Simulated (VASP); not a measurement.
# WS2 in VASP: single point with LDA

Aim: the single point of WS2 with LDA.

Program: VASP 6.6.1. These are calculated values, not measurements. Logs are shortened: lines on timing, memory, paths and dates and some standing lists are left out, and cuts for length are marked.

## (1) The cell of the first run

The cell holds a sheet with vacuum, 3 atoms: a = 3.126 Å, b = 3.126 Å, c = 30.080 Å, α = 90.00°, β = 90.00°, γ = 120.00°.

## (2) Single point, LDA

File INCAR:

```
PREC = Accurate ; ENCUT = 400
EDIFF = 1E-6 ; ISMEAR = 0
SIGMA = 0.03 ; LREAL = F
LASPH = T ; NELM = 120
ALGO = Normal ; ISIF = 2
LWAVE = F ; LCHARG = F
LDIPOL = T ; IDIPOL = 3
DIPOL = 0.5 0.5 0.285 ; NBANDS = 20
GGA_COMPAT = F ; NELMDL = -8
```

File KPOINTS:

```
regular mesh
0
Gamma
  12 12 1
```

File POSCAR:

```
WS2
1.0
    3.1258071052      0.0000000000      0.0000000000
   -1.5629035526      2.7070283604      0.0000000000
    0.0000000000      0.0000000000     30.0800000023
S W
2 1
Direct
    0.6666666667      0.3333333333      0.2330324592
    0.6666666667      0.3333333333      0.3367813706
    0.3333333333      0.6666666667      0.2849069149
```

Potentials or basis: VASP PAW LDA potentials, release 64 (S, W_sv).

Launch:

```bash
$ cat potpaw_LDA.64/S/POTCAR potpaw_LDA.64/W_sv/POTCAR > POTCAR
$ mpirun -np 1 vasp_std > vasp.out
```

OUTCAR:

```text
PREC = Accurate
   ENCUT = 400
   EDIFF = 1E-6
   ISMEAR = 0
   LREAL = F
   LASPH = T
   NELM = 120
   ISIF = 2
   NELMDL = -8

 ion  position               nearest neighbor table
   1  0.667  0.333  0.233-   3 2.39   3 2.39   3 2.39
   2  0.667  0.333  0.337-   3 2.39   3 2.39   3 2.39
   3  0.333  0.667  0.285-   1 2.39   2 2.39   1 2.39   2 2.39   1 2.39   2 2.39

  LATTYP: Found a hexagonal cell.
 ALAT       =     3.1258071052
 C/A-ratio  =     9.6231146037

  Lattice vectors:

 A1 = (   3.1258071052,   0.0000000000,   0.0000000000)
 A2 = (  -1.5629035526,   2.7070283604,   0.0000000000)
 A3 = (   0.0000000000,   0.0000000000,  30.0800000023)

Analysis of symmetry for initial positions (statically):
=====================================================================
 Subroutine PRICEL returns:
 Original cell was already a primitive cell.

 Routine SETGRP: Setting up the symmetry group for a
 hexagonal supercell.

 Subroutine GETGRP returns: Found 12 space group operations
 (whereof  6 operations were pure point group operations)
 out of a pool of 24 trial point group operations.

The static configuration has the point symmetry C_3v.
 The point group associated with its full space group is D_3h.

Analysis of symmetry for dynamics (positions and initial velocities):
=====================================================================
 Subroutine PRICEL returns:
 Original cell was already a primitive cell.

 Routine SETGRP: Setting up the symmetry group for a
 hexagonal supercell.

 Subroutine GETGRP returns: Found 12 space group operations
 (whereof  6 operations were pure point group operations)
 out of a pool of 24 trial point group operations.

The dynamic configuration has the point symmetry C_3v.
 The point group associated with its full space group is D_3h.

 Subroutine INISYM returns: Found 12 space group operations
 (whereof  6 operations are pure point group operations),
 and found     1 'primitive' translations

----------------------------------------------------------------------------------------

                                     Primitive cell

  volume of cell :     254.5264

  direct lattice vectors                    reciprocal lattice vectors
     3.125807105  0.000000000  0.000000000     0.319917374  0.184704382  0.000000000
    -1.562903553  2.707028360  0.000000000     0.000000000  0.369408764  0.000000000
     0.000000000  0.000000000 30.080000002     0.000000000  0.000000000  0.033244681

  length of vectors
     3.125807105  3.125807105 30.080000002     0.369408764  0.369408764  0.033244681

  position of ions in fractional coordinates (direct lattice)
     0.666666667  0.333333333  0.233032459
     0.666666667  0.333333333  0.336781371
     0.333333333  0.666666667  0.284906915

  ion indices of the primitive-cell ions
   primitive index   ion index
                 1           1
                 2           2
                 3           3

----------------------------------------------------------------------------------------

 KPOINTS: regular mesh

Automatic generation of k-mesh.
 Grid dimensions read from file:
 generate k-points for:   12   12    1

 Generating k-lattice:

  Cartesian coordinates                     Fractional coordinates (reciprocal lattice)
     0.026659781  0.015392032  0.000000000     0.083333333  0.000000000  0.000000000
     0.000000000  0.030784064  0.000000000     0.000000000  0.083333333  0.000000000
     0.000000000  0.000000000  0.033244681     0.000000000  0.000000000  1.000000000

  Length of vectors
     0.030784064  0.030784064  0.033244681

  Shift w.r.t. Gamma in fractional coordinates (k-lattice)
     0.000000000  0.000000000  0.000000000

 Subroutine IBZKPT returns following result:
 ===========================================

 Found     19 irreducible k-points:

 Following reciprocal coordinates:
            Coordinates               Weight
  0.000000  0.000000  0.000000      1.000000
  0.083333  0.000000  0.000000      6.000000
  0.166667  0.000000  0.000000      6.000000
  0.250000  0.000000  0.000000      6.000000
  0.333333  0.000000  0.000000      6.000000
  0.416667  0.000000  0.000000      6.000000
[... 11 lines left out ...]
  0.333333  0.250000  0.000000     12.000000
  0.333333  0.333333  0.000000      2.000000
   k-points           NKPTS =     19   k-points in BZ     NKDIM =     19   number of bands    NBANDS=     20
   number of dos      NEDOS =    301   number of ions     NIONS =      3
   total plane-waves  NPLWV =  78400
   dimension x,y,z NGX =    20 NGY =   20 NGZ =  196
   dimension x,y,z NGXF=    40 NGYF=   40 NGZF=  392
   ions per type =               2   1
   NGX,Y,Z   is equivalent  to a cutoff of  10.64, 10.64, 10.83 a.u.
   NGXF,Y,Z  is equivalent  to a cutoff of  21.27, 21.27, 21.67 a.u.
 SYSTEM =  unknown system
   PREC   = accura    normal or accurate (medium, high low for compatibility)
   ISTART =      0    job   : 0-new  1-cont  2-samecut
   ICHARG =      2    charge: 1-file 2-atom 10-const
   ISPIN  =      1    spin polarized calculation?
   LNONCOLLINEAR =      F non collinear calculations
   LSORBIT =      F    spin-orbit coupling
   LASPH  =      T    aspherical Exc in radial PAW
   ENCUT  =  400.0 eV  29.40 Ry    5.42 a.u.   5.10  5.10 49.05*2*pi/ulx,y,z
   NELM   =    120;   NELMIN=  2; NELMDL= -8     # of ELM steps
   EDIFF  = 0.1E-05   stopping-criterion for ELM
   LREAL  =      F    real-space projection
   EDIFFG = 0.1E-04   stopping-criterion for IOM
   NSW    =      0    number of steps for IOM
   IBRION =     -1    ionic relax: 0-MD 1-quasi-New 2-CG
   NFREE  =      0    steps in history (QN), initial steepest desc. (CG)
   ISIF   =      2    stress and relaxation
   ISYM   =      2    0-nonsym 1-usesym 2-fastsym
   POTIM  = 0.5000    time-step for ionic-motion
   TEBEG  =    0.0;   TEEND  =   0.0 temperature during run
   PSTRESS=    0.0 pullay stress
   NELECT =      26.0000    total number of electrons
   NUPDOWN=      -1.0000    fix difference up-down
   EMIN   =  10.00;   EMAX   =-10.00  energy-range for DOS
   EFERMI =   0.00;   METHOD = LEGACY
   ISMEAR =     0;   SIGMA  =   0.03  broadening in eV -4-tet -1-fermi 0-gaus
   EFERMI_NEDOS =   21; number of points for ismear=-14 and -15
   IALGO  =     38    algorithm
   IMIX   =      4    mixing-type and parameters
     AMIX     =   0.40;   BMIX     =  1.00
     AMIX_MAG =   1.60;   BMIX_MAG =  1.00
  volume/ion in A,a.u.               =      84.84       572.54
  Fermi-wavevector in a.u.,A,eV,Ry     =   0.765282  1.446174  7.968347  0.585657
  Thomas-Fermi vector in A             =   1.865369
   LORBIT       =      0    0 simple, 1 ext, 2 COOP (PROOUT), +10 PAW based schemes
   GGA     = CA    functional components
   LHFCALC =     F    Hartree Fock is set to
   AEXX    =    0.0000 exact exchange contribution
   IVDW    =     0    specifies the selected vdW correction
   LEPSILON=     F    determine dielectric tensor
   LRPA    =     F    only Hartree local field effects (RPA)
 non-spin polarized calculation
 Gauss-broadening in eV      SIGMA  =   0.03
  energy-cutoff  :      400.00
  volume of cell :      254.53
 maximum number of plane-waves:      4655
   NGX = 11   NGY = 11   NGZ = 99

 dipolmoment           0.000000      0.000000     -0.000022 electrons x Angstroem

 number of electron      26.0000003 magnetization

 dipolmoment           0.000000      0.000000      0.000011 electrons x Angstroem

 Free energy of the ion-electron system (eV)
  ---------------------------------------------------
  ext. energy  EPLUGINS =         0.00000000
  ---------------------------------------------------
  free energy    TOTEN  =       -26.15117569 eV

  energy without entropy =      -26.15117569  energy(sigma->0) =      -26.15117569

 E-fermi :  -3.1277     XC(G=0):  -2.6902

 val. band max:       -3.3023337858   @ k =   0.3333   0.3333   0.0000
 cond. band min:      -1.3054255436   @ k =   0.3333   0.3333   0.0000
 fundamental gap:      1.9969082422
 Fermi energy:        -3.1276743893

 k-point     1 :       0.0000    0.0000    0.0000
  band No.  band energies     occupation
      1     -76.7456      2.00000
      2     -41.3095      2.00000
      3     -41.0861      2.00000
      4     -41.0861      2.00000
      5     -18.2041      2.00000
      6     -16.4650      2.00000
[... 12 lines left out ...]
     19       2.2445      0.00000
     20       2.5232      0.00000

 k-point     2 :       0.0833    0.0000    0.0000
  band No.  band energies     occupation
      1     -76.7440      2.00000
      2     -41.3043      2.00000
      3     -41.1147      2.00000
      4     -41.0927      2.00000
      5     -18.0793      2.00000
      6     -16.4205      2.00000
[... 12 lines left out ...]
     19       2.3868      0.00000
     20       2.7765      0.00000

 k-point     3 :       0.1667    0.0000    0.0000
  band No.  band energies     occupation
      1     -76.7399      2.00000
      2     -41.2900      2.00000
      3     -41.1922      2.00000
      4     -41.1106      2.00000
      5     -17.7238      2.00000
      6     -16.2939      2.00000
[... 12 lines left out ...]
     19       2.7978      0.00000
     20       3.2308      0.00000

 k-point     4 :       0.2500    0.0000    0.0000
  band No.  band energies     occupation
      1     -76.7342      2.00000
      2     -41.2964      2.00000
      3     -41.2705      2.00000
      4     -41.1350      2.00000
      5     -17.1942      2.00000
      6     -16.1077      2.00000
[... 314 lines left out ...]
 k-point    18 :       0.3333    0.2500    0.0000
  band No.  band energies     occupation
      1     -76.7208      2.00000
      2     -41.4284      2.00000
      3     -41.3042      2.00000
      4     -41.2242      2.00000
      5     -15.6082      2.00000
      6     -15.5285      2.00000
[... 12 lines left out ...]
     19       4.6133      0.00000
     20       5.8528      0.00000

 k-point    19 :       0.3333    0.3333    0.0000
  band No.  band energies     occupation
      1     -76.7200      2.00000
      2     -41.3956      2.00000
      3     -41.3545      2.00000
      4     -41.2215      2.00000
      5     -15.5025      2.00000
      6     -15.4807      2.00000
[... 12 lines left out ...]
     19       3.9635      0.00000
     20       6.0099      0.00000

------------------------ aborting loop because EDIFF is reached ----------------------------------------

 vacuum level on the upper side and lower side of the slab       (xc-potential included)        -0.007        -0.008

  FORCE on cell =-STRESS in cart. coord.  units (eV):
  Direction    XX          YY          ZZ          XY          YZ          ZX
  --------------------------------------------------------------------------------------
  -------------------------------------------------------------------------------------
  Total        0.1209483      0.1209483      0.1250576      0.0000000      0.0000000      0.0000000
  in kB        0.7613379      0.7613379      0.7872052      0.0000000      0.0000000      0.0000000
  external PRESSURE =       0.7699604 kB  Pullay stress =       0.0000000 kB

 VOLUME and BASIS-vectors are now :
 -----------------------------------------------------------------------------
  energy-cutoff  :      400.00
  volume of cell :      254.53
      direct lattice vectors                 reciprocal lattice vectors
     3.125807105  0.000000000  0.000000000     0.319917374  0.184704382  0.000000000
    -1.562903553  2.707028360  0.000000000     0.000000000  0.369408764  0.000000000
     0.000000000  0.000000000 30.080000002     0.000000000  0.000000000  0.033244681

 POSITION                                       TOTAL-FORCE (eV/Angst)
 -----------------------------------------------------------------------------------
      1.56290      0.90234      7.00962         0.000000     -0.000000     -0.049000
      1.56290      0.90234     10.13038         0.000000     -0.000000      0.049000
     -0.00000      1.80469      8.57000        -0.000000      0.000000      0.000000
 -----------------------------------------------------------------------------------
    total drift:                                0.000001     -0.000000      0.000366

  FREE ENERGIE OF THE ION-ELECTRON SYSTEM (eV)
  ---------------------------------------------------
  free  energy   TOTEN  =       -26.1511756934 eV

  energy  without entropy=      -26.1511756934  energy(sigma->0) =      -26.15117569

 vacuum level on the upper side and lower side of the slab         2.625         2.625
```

Run time: 78 s. Hardware: 1 thread of Intel Xeon 8481C, shared host; peak memory 0.24 GiB.

Results:

```
Free energy            : -26.1512 eV
Largest force          : 0.049 eV/Å
Band gap on the k mesh : 2.00 eV
```

Forces in eV/Å, atoms in the order of the input:
```
S    0.000  0.000 -0.049
S    0.000  0.000  0.049
W    0.000  0.000  0.000
```

Levels at points of the mesh, in eV from the valence-band top:
| k point | band 11 | band 12 | band 13 | band 14 | band 15 | band 16 |
| --- | --- | --- | --- | --- | --- | --- |
| (0.00, 0.00, 0.00) | -1.56 | -1.56 | -0.16 | 3.06 | 3.06 | 3.25 |
| (0.50, 0.00, 0.00) | -2.17 | -1.12 | -0.92 | 3.07 | 3.48 | 4.11 |

Caveat: spin-orbit coupling is left out, which moves the levels of the heavy elements.
